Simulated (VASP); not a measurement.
# HfH3Cl (I4mm) in VASP: single point with PBE

Aim: the single point of HfH3Cl with PBE.

Program: VASP 6.6.1. These are calculated values, not measurements. Logs are shortened: lines on timing, memory, paths and dates and some standing lists are left out, and cuts for length are marked.

## Step 1: The cell of the first run

It takes space group I4mm (No. 107, tetragonal). Conventional cell: a = 3.865 Å, b = 3.865 Å, c = 12.437 Å, α = 90.00°, β = 90.00°, γ = 90.00°. Hf (site symmetry 4mm) has 5 H at 1.87 to 1.97 Å and 1 Cl at 2.32 Å within 2.5 Å. H (site symmetry 4mm) has 1 Hf at 1.87 Å and 4 H at 2.44 Å within 2.5 Å. Within 2.6 Å of H (site symmetry 2mm) lie 2 Hf at 1.97 Å and 2 H at 2.44 Å. Within 3.1 Å of Cl (site symmetry 4mm) lie 1 Hf at 2.32 Å.

## Step 2: Single point, PBE

Contents of INCAR:

```
PREC = Accurate
ENCUT = 500
EDIFF = 1E-6
ISMEAR = 0
SIGMA = 0.15
LREAL = False
LASPH = True
NELM = 120
ALGO = Normal
ISIF = 2
LWAVE = False
LCHARG = False
GGA = PE
NBANDS = 18
GGA_COMPAT = False
```

Contents of KPOINTS:

```
Automatic mesh
0
Gamma
  4 4 4
```

Contents of POSCAR:

```
HfH3Cl
1.0
   -1.9324354132      1.9324354132      6.2186099554
    1.9324354132     -1.9324354132      6.2186099554
    1.9324354132      1.9324354132     -6.2186099554
Hf H Cl
1 3 1
Direct
    0.0050298883      0.0050298883      0.0000000000
    0.8548780030      0.8548780030      0.0000000000
    0.4740826163      0.9740826163      0.5000000000
    0.9740826163      0.4740826163      0.5000000000
    0.1919268761      0.1919268761      0.0000000000
```

Potentials or basis: VASP PAW PBE potentials, release 64 (Hf_pv, H, Cl).

The run is started by

```sh
$ cat potpaw_PBE.64/Hf_pv/POTCAR potpaw_PBE.64/H/POTCAR potpaw_PBE.64/Cl/POTCAR > POTCAR
$ mpirun -np 1 vasp_std > vasp.out
```

OUTCAR:

```text
PREC = Accurate
   ENCUT = 500
   EDIFF = 1E-6
   ISMEAR = 0
   LREAL = False
   LASPH = True
   NELM = 120
   ISIF = 2
   GGA = PE

 ion  position               nearest neighbor table
   1  0.005  0.005  0.000-   2 1.87   3 1.97   4 1.97   4 1.97   3 1.97   5 2.32
   2  0.855  0.855  0.000-   1 1.87
   3  0.474  0.974  0.500-   1 1.97   1 1.97
   4  0.974  0.474  0.500-   1 1.97   1 1.97
   5  0.192  0.192  0.000-   1 2.32

  LATTYP: Found a body centered tetragonal cell.
 ALAT       =     3.8648708264
 C/A-ratio  =     3.2180169712

  Lattice vectors:

 A1 = (  -1.9324354132,   1.9324354132,   6.2186099554)
 A2 = (   1.9324354132,  -1.9324354132,   6.2186099554)
 A3 = (   1.9324354132,   1.9324354132,  -6.2186099554)

Analysis of symmetry for initial positions (statically):
=====================================================================
 Subroutine PRICEL returns:
 Original cell was already a primitive cell.

 Routine SETGRP: Setting up the symmetry group for a
 body centered tetragonal supercell.

 Subroutine GETGRP returns: Found  8 space group operations
 (whereof  8 operations were pure point group operations)
 out of a pool of 16 trial point group operations.

The static configuration has the point symmetry C_4v.

Analysis of symmetry for dynamics (positions and initial velocities):
=====================================================================
 Subroutine PRICEL returns:
 Original cell was already a primitive cell.

 Routine SETGRP: Setting up the symmetry group for a
 body centered tetragonal supercell.

 Subroutine GETGRP returns: Found  8 space group operations
 (whereof  8 operations were pure point group operations)
 out of a pool of 16 trial point group operations.

The dynamic configuration has the point symmetry C_4v.

 Subroutine INISYM returns: Found  8 space group operations
 (whereof  8 operations are pure point group operations),
 and found     1 'primitive' translations

----------------------------------------------------------------------------------------

                                     Primitive cell

  volume of cell :      92.8888

  direct lattice vectors                    reciprocal lattice vectors
    -1.932435413  1.932435413  6.218609955     0.000000000  0.258740860  0.080403821
     1.932435413 -1.932435413  6.218609955     0.258740860  0.000000000  0.080403821
     1.932435413  1.932435413 -6.218609955     0.258740860  0.258740860  0.000000000

  length of vectors
     6.792622692  6.792622692  6.792622692     0.270945764  0.270945764  0.365914833

  position of ions in fractional coordinates (direct lattice)
     0.005029888  0.005029888  0.000000000
     0.854878003  0.854878003  0.000000000
     0.474082616  0.974082616  0.500000000
     0.974082616  0.474082616  0.500000000
     0.191926876  0.191926876  0.000000000

  ion indices of the primitive-cell ions
   primitive index   ion index
                 1           1
                 2           2
                 3           3
                 4           4
                 5           5

----------------------------------------------------------------------------------------

 KPOINTS: Automatic mesh

Automatic generation of k-mesh.
 Grid dimensions read from file:
 generate k-points for:    4    4    4

 Generating k-lattice:

  Cartesian coordinates                     Fractional coordinates (reciprocal lattice)
     0.000000000  0.064685215  0.020100955     0.250000000  0.000000000  0.000000000
     0.064685215  0.000000000  0.020100955     0.000000000  0.250000000  0.000000000
     0.064685215  0.064685215  0.000000000     0.000000000  0.000000000  0.250000000

  Length of vectors
     0.067736441  0.067736441  0.091478708

  Shift w.r.t. Gamma in fractional coordinates (k-lattice)
     0.000000000  0.000000000  0.000000000

 Subroutine IBZKPT returns following result:
 ===========================================

 Found     13 irreducible k-points:

 Following reciprocal coordinates:
            Coordinates               Weight
  0.000000  0.000000  0.000000      1.000000
  0.250000  0.000000  0.000000      8.000000
  0.500000  0.000000  0.000000      4.000000
  0.250000  0.250000  0.000000      8.000000
  0.500000  0.250000  0.000000     16.000000
 -0.250000  0.250000  0.000000      4.000000
  0.500000  0.500000  0.000000      2.000000
  0.250000  0.250000  0.250000      2.000000
 -0.250000  0.250000  0.250000      4.000000
  0.500000  0.500000  0.250000      4.000000
 -0.250000  0.500000  0.250000      8.000000
 -0.250000 -0.250000  0.250000      2.000000
  0.500000  0.500000  0.500000      1.000000
   k-points           NKPTS =     13   k-points in BZ     NKDIM =     13   number of bands    NBANDS=     18
   number of dos      NEDOS =    301   number of ions     NIONS =      5
   total plane-waves  NPLWV = 125000
   dimension x,y,z NGX =    50 NGY =   50 NGZ =   50
   dimension x,y,z NGXF=   100 NGYF=  100 NGZF=  100
   ions per type =               1   3   1
   NGX,Y,Z   is equivalent  to a cutoff of  12.24, 12.24, 12.24 a.u.
   NGXF,Y,Z  is equivalent  to a cutoff of  24.47, 24.47, 24.47 a.u.
 SYSTEM =  unknown system
   PREC   = accura    normal or accurate (medium, high low for compatibility)
   ISTART =      0    job   : 0-new  1-cont  2-samecut
   ICHARG =      2    charge: 1-file 2-atom 10-const
   ISPIN  =      1    spin polarized calculation?
   LNONCOLLINEAR =      F non collinear calculations
   LSORBIT =      F    spin-orbit coupling
   LASPH  =      T    aspherical Exc in radial PAW
   ENCUT  =  500.0 eV  36.75 Ry    6.06 a.u.  12.38 12.38 12.38*2*pi/ulx,y,z
   NELM   =    120;   NELMIN=  2; NELMDL= -5     # of ELM steps
   EDIFF  = 0.1E-05   stopping-criterion for ELM
   LREAL  =      F    real-space projection
   EDIFFG = 0.1E-04   stopping-criterion for IOM
   NSW    =      0    number of steps for IOM
   IBRION =     -1    ionic relax: 0-MD 1-quasi-New 2-CG
   NFREE  =      0    steps in history (QN), initial steepest desc. (CG)
   ISIF   =      2    stress and relaxation
   ISYM   =      2    0-nonsym 1-usesym 2-fastsym
   POTIM  = 0.5000    time-step for ionic-motion
   TEBEG  =    0.0;   TEEND  =   0.0 temperature during run
   PSTRESS=    0.0 pullay stress
   NELECT =      20.0000    total number of electrons
   NUPDOWN=      -1.0000    fix difference up-down
   EMIN   =  10.00;   EMAX   =-10.00  energy-range for DOS
   EFERMI =   0.00;   METHOD = LEGACY
   ISMEAR =     0;   SIGMA  =   0.15  broadening in eV -4-tet -1-fermi 0-gaus
   EFERMI_NEDOS =   21; number of points for ismear=-14 and -15
   IALGO  =     38    algorithm
   IMIX   =      4    mixing-type and parameters
     AMIX     =   0.40;   BMIX     =  1.00
     AMIX_MAG =   1.60;   BMIX_MAG =  1.00
  volume/ion in A,a.u.               =      18.58       125.37
  Fermi-wavevector in a.u.,A,eV,Ry     =   0.981214  1.854226 13.099430  0.962781
  Thomas-Fermi vector in A             =   2.112204
   LORBIT       =      0    0 simple, 1 ext, 2 COOP (PROOUT), +10 PAW based schemes
   GGA     = PE    functional components
   LHFCALC =     F    Hartree Fock is set to
   AEXX    =    0.0000 exact exchange contribution
   IVDW    =     0    specifies the selected vdW correction
   LEPSILON=     F    determine dielectric tensor
   LRPA    =     F    only Hartree local field effects (RPA)
 non-spin polarized calculation
 Gauss-broadening in eV      SIGMA  =   0.15
  energy-cutoff  :      500.00
  volume of cell :       92.89
 maximum number of plane-waves:      2372
 NGX is ok and might be reduce to    50

 number of electron      20.0000000 magnetization

 Free energy of the ion-electron system (eV)
  ---------------------------------------------------
  ext. energy  EPLUGINS =         0.00000000
  ---------------------------------------------------
  free energy    TOTEN  =       -22.94447141 eV

  energy without entropy =      -22.93838186  energy(sigma->0) =      -22.94142663

 E-fermi :  -0.7926     XC(G=0):  -7.4959

 val. band max:       -0.9351002348   @ k =   0.5000   0.5000   0.2500
 cond. band min:      -0.6839112212   @ k =   0.2500   0.2500   0.2500
 fundamental gap:      0.2511890135
 Fermi energy:        -0.7926379058

 k-point     1 :       0.0000    0.0000    0.0000
  band No.  band energies     occupation
      1     -32.0863      2.00000
      2     -32.0863      2.00000
      3     -31.7583      2.00000
      4     -15.4330      2.00000
      5      -6.8174      2.00000
      6      -5.0076      2.00000
[... 10 lines left out ...]
     17       7.4424      0.00000
     18       7.4424      0.00000

 k-point     2 :       0.2500    0.0000    0.0000
  band No.  band energies     occupation
      1     -32.1243      2.00000
      2     -32.0844      2.00000
      3     -31.7557      2.00000
      4     -15.3780      2.00000
      5      -6.2909      2.00000
      6      -4.5986      2.00000
[... 10 lines left out ...]
     17       7.7828      0.00000
     18       8.6191      0.00000

 k-point     3 :       0.5000    0.0000    0.0000
  band No.  band energies     occupation
      1     -32.1620      2.00000
      2     -32.0826      2.00000
      3     -31.7532      2.00000
      4     -15.3217      2.00000
      5      -5.8559      2.00000
      6      -4.4400      2.00000
[... 10 lines left out ...]
     17       7.3248      0.00000
     18       8.3056      0.00000

 k-point     4 :       0.2500    0.2500    0.0000
  band No.  band energies     occupation
      1     -32.1225      2.00000
      2     -32.1221      2.00000
      3     -31.7532      2.00000
      4     -15.3248      2.00000
      5      -5.6111      2.00000
      6      -4.3319      2.00000
[... 144 lines left out ...]
      4     -15.3715      2.00000
      5      -6.3717      2.00000
      6      -4.6588      2.00000
[... 10 lines left out ...]
     17       7.7353      0.00000
     18       8.8967      0.00000

 k-point    12 :      -0.2500   -0.2500    0.2500
  band No.  band energies     occupation
      1     -32.0863      2.00000
      2     -32.0863      2.00000
      3     -31.7584      2.00000
      4     -15.4266      2.00000
      5      -6.8809      2.00000
      6      -5.0085      2.00000
[... 10 lines left out ...]
     17       7.6176      0.00000
     18       7.6176      0.00000

 k-point    13 :       0.5000    0.5000    0.5000
  band No.  band energies     occupation
      1     -32.0863      2.00000
      2     -32.0863      2.00000
      3     -31.7584      2.00000
      4     -15.4202      2.00000
      5      -6.9434      2.00000
      6      -5.0093      2.00000
[... 10 lines left out ...]
     17       7.7852      0.00000
     18       7.7957      0.00000

------------------------ aborting loop because EDIFF is reached ----------------------------------------

  FORCE on cell =-STRESS in cart. coord.  units (eV):
  Direction    XX          YY          ZZ          XY          YZ          ZX
  --------------------------------------------------------------------------------------
  -------------------------------------------------------------------------------------
  Total       -0.1287459     -0.1287459      0.1114285      0.0000000      0.0000000      0.0000000
  in kB       -2.2206527     -2.2206527      1.9219561      0.0000000      0.0000000      0.0000000
  external PRESSURE =      -0.8397831 kB  Pullay stress =       0.0000000 kB

 VOLUME and BASIS-vectors are now :
 -----------------------------------------------------------------------------
  energy-cutoff  :      500.00
  volume of cell :       92.89
      direct lattice vectors                 reciprocal lattice vectors
    -1.932435413  1.932435413  6.218609955     0.000000000  0.258740860  0.080403821
     1.932435413 -1.932435413  6.218609955     0.258740860  0.000000000  0.080403821
     1.932435413  1.932435413 -6.218609955     0.258740860  0.258740860  0.000000000

 POSITION                                       TOTAL-FORCE (eV/Angst)
 -----------------------------------------------------------------------------------
      0.00000      0.00000      0.06256         0.000000      0.000000      0.029586
      0.00000      0.00000     10.63231        -0.000000     -0.000000     -0.019388
      1.93244      0.00000      5.89627         0.000000     -0.000000      0.011200
      0.00000      1.93244      5.89627        -0.000000      0.000000      0.011200
      0.00000      0.00000      2.38704        -0.000000     -0.000000     -0.032598
 -----------------------------------------------------------------------------------
    total drift:                               -0.000000     -0.000000      0.000388

  FREE ENERGIE OF THE ION-ELECTRON SYSTEM (eV)
  ---------------------------------------------------
  free  energy   TOTEN  =       -22.9444714076 eV

  energy  without entropy=      -22.9383818582  energy(sigma->0) =      -22.94142663
```

Run time: 96 s. Hardware: 1 thread of Intel Xeon 8481C, shared host; peak memory 0.35 GiB.

What came out:

```yaml
Free_energy: -22.9445 eV
Pressure: -0.1 GPa
Largest_force: 0.033 eV/Å
Band_gap_on_the_k_mesh: 0.25 eV (least direct gap 0.32 eV)
```

Forces on the atoms (eV/Å):
```
Hf   0.000  0.000  0.030
H    0.000  0.000 -0.019
H    0.000  0.000  0.011
H    0.000  0.000  0.011
Cl   0.000  0.000 -0.033
```

Stress tensor (GPa, compression positive):
```
-0.22  0.00  0.00
 0.00 -0.22  0.00
 0.00  0.00  0.19
```

Caveat: the k points lie up to 0.43 Å⁻¹ apart; semilocal functionals underestimate gaps, and a narrow one can read as zero; spin-orbit coupling is left out, which moves the levels of the heavy elements.
